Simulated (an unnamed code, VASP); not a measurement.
One calculation of CuI, two programs

```
Cu I
1.0
     2.83423    2.83423    0.00000
    -2.83423    2.83423    0.00000
     0.00000    2.83423    2.83423
Cu I
1 1
Cartesian
  1.4171 4.2513 1.4171
  0.0000 0.0000 0.0000
```

Alike in both runs: task single point; functional PBEsol; k mesh 6 × 6 × 6; non-collinear spin, spin-orbit coupling.

|  | VASP | unnamed code |
| --- | --- | --- |
| version | VASP 6.6.1 | unnamed code |
| potentials or method | VASP PAW PBE potentials, release 64 (Cu, I), cutoff 520 eV | all-electron LAPW |
| occupations | gaussian, width 0.01 eV | fixed |

```csv
,VASP,unnamed code,unnamed code less VASP
pressure (GPa),10.2,10.1,-0.15
```

VASP's potentials were made for PBE, not for PBEsol. The unnamed code ran all-electron here, and VASP with PAW potentials.

The k mesh is coarse, so the values compare programs but aren't converged.

Cost of the runs:

- unnamed code: 68 s of wall time on 1 thread of an Intel Xeon Platinum 8488C (Sapphire Rapids), started by `dft run input.yaml --threads 1 --pin off --max-ram 3072MiB --backend cpu --events-out ev --progress --plain --runs-dir out`.

Each time is that of a single run on a host shared with other jobs, which can slow it. A time includes anything else that the run computed. The unnamed code was a development build.
